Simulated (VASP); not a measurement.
Wanted: the native input for a VASP 6.6.1 run.

| Property | Result |
| --- | --- |
| Task | single point |
| Functional | PBE |
| Potentials or basis | VASP PAW PBE potentials, release 64 (Li_sv, Nb_sv, O) |
| Cutoff | 750 eV |
| k mesh | 1 × 1 × 1 |
| Occupations | fermi-dirac, width 0.01 eV |
| Spin | no spin polarisation |
| Dipole correction | no |
| Further INCAR settings | LREAL = Auto; ALGO = Normal; EDIFF = 1e-06; NBANDS = 318 |

The structure of LiNbO3 lies in POSCAR:

```
LiNbO3
1.0
    5.1899002704      2.9963903182      9.3444464955
   -5.1899002704      2.9963903182      9.3444464955
    0.0000000000     -5.9927806363      9.3444464955
Li Nb O
16 16 48
Direct
    0.3588201782      0.3590211223      0.3589527293
    0.1087685420      0.1090874900      0.1089238138
    0.3587320524      0.3589775102      0.8590140750
    0.1087277528      0.1089856104      0.6090590790
    0.3586684412      0.8589748859      0.3590563003
    0.1087735712      0.6089060017      0.1091520719
    0.3588846988      0.8589445168      0.8589899847
    0.1086640377      0.6091245851      0.6088701980
    0.8586893215      0.3590905078      0.3590057516
    0.6087624771      0.1092071303      0.1090138173
    0.8587375407      0.3588504071      0.8589997269
    0.6086140959      0.1090973973      0.6090183141
    0.8587735225      0.8589995451      0.3590270276
    0.6087873336      0.6090997192      0.1090260796
    0.8586729924      0.8590425541      0.8589532188
    0.6087753884      0.6090558087      0.6090315056
    0.4991643455      0.4994699691      0.4994464930
    0.2491971791      0.2494554689      0.2494126834
    0.4991934937      0.4994676895      0.9994357309
    0.2491476654      0.2494982117      0.7493757154
    0.4991896647      0.9994589567      0.4994330107
    0.2491770299      0.7494437676      0.2494284208
    0.4991770777      0.9994541314      0.9994495955
    0.2491884532      0.7494294412      0.7494783191
    0.9991343576      0.4994370333      0.4994376143
    0.7491970861      0.2494441859      0.2494536742
    0.9992015109      0.4994808499      0.9993861781
    0.7491313897      0.2494371393      0.7494557962
    0.9992068091      0.9994697834      0.4994220834
    0.7491865911      0.7494715911      0.2493917236
    0.9991775968      0.9994528114      0.9994187429
    0.7492162330      0.7494109593      0.7494284540
    0.1399874414      0.3209296731      0.4452037590
    0.3207024110      0.4451815443      0.1402637726
    0.4449656461      0.1402776453      0.3209111377
    0.1949787526      0.0709392156      0.3902002795
    0.3900703144      0.1952239746      0.0708823724
    0.0707108525      0.3903005425      0.1951088811
    0.1400219070      0.3209743607      0.9451109030
    0.3206409033      0.4452461451      0.6401611369
    0.4449333669      0.1402897685      0.8209366274
    0.1949882304      0.0709431494      0.8901735957
    0.3900380312      0.1952572590      0.5708626565
    0.0706192652      0.3902604649      0.6951600631
    0.1400689239      0.8209703435      0.4451390678
    0.3206773931      0.9452353565      0.1402277285
    0.4448947645      0.6402867531      0.3209382894
    0.1949257219      0.5709497044      0.3901860176
    0.3900678752      0.6951989976      0.0709004178
    0.0706623248      0.8902801772      0.1951703174
    0.1400131888      0.8208988363      0.9452319584
    0.3206662983      0.9452523053      0.6402497572
    0.4449013575      0.6402905817      0.8209509999
    0.1949887633      0.5709008946      0.8902029576
    0.3900655962      0.6951820016      0.5709662746
    0.0706908617      0.8902737567      0.6952164425
    0.6400005065      0.3209457369      0.4451721088
    0.8207244957      0.4451805445      0.1401941657
    0.9449714738      0.1402802585      0.3209129540
    0.6949737066      0.0709166146      0.3902795304
    0.8900237463      0.1951950567      0.0709258705
    0.5707198896      0.3902943736      0.1951556357
    0.6400334668      0.3209344956      0.9451719732
    0.8205804865      0.4452949173      0.6401661754
    0.9449308156      0.1403607440      0.8209154805
    0.6950173878      0.0708841842      0.8902488278
    0.8900531233      0.1951772439      0.5709420393
    0.5706418436      0.3902282735      0.6951945527
    0.6400487399      0.8209559012      0.4451778920
    0.8206130643      0.9453195717      0.1401982740
    0.9448766965      0.6402987419      0.3209054554
    0.6949206591      0.5709713501      0.3901911263
    0.8900428749      0.6952259296      0.0708697714
    0.5706431160      0.8902484124      0.1951949688
    0.6400565156      0.8209089865      0.9451909159
    0.8207253935      0.9452032850      0.6402361565
    0.9449457535      0.6402706627      0.8208579956
    0.6949746546      0.5709117723      0.8901471243
    0.8900623810      0.6952836900      0.5708291419
    0.5706670127      0.8902614407      0.6952169706
```

The input as run:

INCAR

```
SYSTEM = LiNbO3
  PREC = Accurate
  ENCUT = 750
  EDIFF = 1E-6
  ISMEAR = -1
  SIGMA = 0.01
  LREAL = Auto
  LASPH = .TRUE.
  NELM = 120
  ALGO = Normal
  ISIF = 2
  LWAVE = .FALSE.
  LCHARG = .FALSE.
  GGA = PE
  NBANDS = 318
  GGA_COMPAT = .FALSE.
```

KPOINTS

```
regular mesh
0
G
  1 1 1
  0 0 0
```

Potentials or basis: VASP PAW PBE potentials, release 64 (Li_sv, Nb_sv, O).

Run with:

```bash
$ cat potpaw_PBE.64/Li_sv/POTCAR potpaw_PBE.64/Nb_sv/POTCAR potpaw_PBE.64/O/POTCAR > POTCAR
$ mpirun -np 1 vasp_gam > vasp.out
```

Results of the run:

- Pressure: -0.3 GPa
- Largest force: 0.039 eV/Å
- Band gap on the k mesh: 3.68 eV

Caveat: the k points lie up to 0.73 Å⁻¹ apart.

Run time: 56 min on 1 thread of Intel Xeon 8259CL, on a shared host, peak memory 1.9 GiB.
